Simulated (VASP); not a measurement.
Here is a VASP 6.6.1 calculation.

Contents of INCAR:

```
SYSTEM = Ag
ALGO = Normal ; EDIFF = 1E-6
ENCUT = 500 ; GGA = PE
GGA_COMPAT = .FALSE. ; ISIF = 2
ISMEAR = -1 ; LASPH = .TRUE.
LCHARG = .TRUE. ; LELF = .TRUE.
LREAL = .FALSE. ; LVHAR = .TRUE.
LWAVE = .FALSE. ; NBANDS = 12
NELM = 120 ; PREC = Accurate
SIGMA = 0.1
```

Contents of KPOINTS:

```
k-points
0
G
  18 18 18
  0 0 0
```

File POSCAR:

```
Ag
1.0
    0.0000000000      2.0739900227      2.0739900227
    2.0739900227      0.0000000000      2.0739900227
    2.0739900227      2.0739900227      0.0000000000
Ag
1
Direct
    0.0000000000      0.0000000000      0.0000000000
```

Potentials or basis: VASP PAW PBE potentials, release 64 (Ag).

Launch:

```bash
$ cat potpaw_PBE.64/Ag/POTCAR > POTCAR
$ mpirun -np 1 vasp_std > vasp.out
```

**Question.** Predict the pressure.

**Answer.** -0.1 GPa.

**Question.** What does it give for the band gap on the k mesh?

**Answer.** Zero (an odd number of electrons rules out a gap without spin polarisation).

Cost: the PBE single point behind this needed 29 s of wall time on one MPI rank of Intel Xeon (Emerald Rapids). The host was shared with other jobs.
